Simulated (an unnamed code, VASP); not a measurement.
## Two plane-wave programs on CsYIr

```xyz
3
Lattice="4.7242 0.0000 0.0000 -2.3621 4.0912 0.0000 0.0000 0.0000 4.6445" Properties=species:S:1:pos:R:3 pbc="T T T"
Cs    0.0000    0.0000    0.0000
Y     0.0000    2.7275    2.3222
Ir    2.3621    1.3637    2.3222
```

Alike in both runs: task relaxation of cell and atoms; functional PBE; k mesh 12 × 12 × 10; occupations gaussian, width 0.1 eV; no spin polarisation.

|  | VASP | unnamed code |
| --- | --- | --- |
| version | VASP 6.6.1 | unnamed code |
| potentials or method | VASP PAW PBE potentials, release 64 (Cs_sv, Y_sv, Ir) | scalar-relativistic, plane waves, PAW |
| plane-wave cutoff (eV) | 600 | 420 |
| valence electrons in the cell | 29 | 37 |

The unnamed code gave:

| Property | Result |
| --- | --- |
| gap on the k mesh at the Fermi level, each at its own relaxed structure (eV) | none |
| relaxed volume (Å³/atom) | 39.22 |
| relaxed length of the cell vector where the two differ most in proportion (Å) | 6.462 |

**Question.** What did VASP give for the same quantities?

**Answer.** gap on the k mesh at the Fermi level, each at its own relaxed structure (eV): none; relaxed volume (Å³/atom): 39.25; relaxed length of the cell vector where the two differ most in proportion (Å): 6.456.

A gap of «none» marks a metal or a gap that the smearing closes. VASP's potentials hold 29 valence electrons a cell and the unnamed code's 37, so a difference there can come from the potentials and not from the codes.

Spin-orbit coupling is off throughout. Noted on VASP's run: the volume moved by over 15 %.

Cost of the runs:

- unnamed code: 7.7 min of wall time on 1 thread of an Arm Neoverse V1, started by `dft run input.yaml --threads 1 --pin off --max-ram 2048MiB --backend cpu --events-out ev --progress --plain --runs-dir out`.

Each run was timed once on a shared host, so it is rough. The unnamed code's time covers its whole relaxation, of 16 steps. The unnamed code was a development build. These times show the scale of the cost.
